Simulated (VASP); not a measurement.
SrO:

```
CELL_PARAMETERS angstrom
0.00000 2.56630 2.56630
2.56630 0.00000 2.56630
2.56630 2.56630 0.00000
ATOMIC_POSITIONS crystal
Sr 0.50000 0.50000 0.50000
O 0.00000 0.00000 0.00000
```

- Program: VASP 6.6.1
- Task: relaxation of cell and atoms
- Functional: PBE
- Potentials or basis: VASP PAW PBE potentials, release 64 (Sr_sv, O)
- Cutoff: 600 eV
- k mesh: 6 × 6 × 6
- Occupations: gaussian, width 0.01 eV
- Spin: no spin polarisation

At the start: pressure 3.8 GPa; volume 16.90 Å³/atom.

Task: Where does the relaxation end?

Result: Over 3 steps the energy falls by 8.2 meV/atom and the volume is 17.62 Å³/atom (+4.2 %); space group Fm-3m (No. 225, to 0.1 Å) before and after.

The path:
```tsv
step	energy change (eV)	largest force (eV/Å)	pressure (GPa)	volume (Å³)
1	0.0000	0.0000	3.83	33.80
2	-0.0140	0.0000	-1.33	35.82
3	-0.0164	0.0000	0.01	35.23
```

Final structure:
```
CELL_PARAMETERS angstrom
0.00000 2.60194 2.60194
2.60194 0.00000 2.60194
2.60194 2.60194 0.00000
ATOMIC_POSITIONS crystal
Sr 0.50000 0.50000 0.50000
O 0.00000 0.00000 0.00000
```

The PBE cell relaxation behind this (2 atoms in its input) took 30 s of wall time on one MPI rank of Intel Xeon 8481C. The command was `mpirun -np 1 vasp_std > vasp.out`. The host was shared with other jobs.
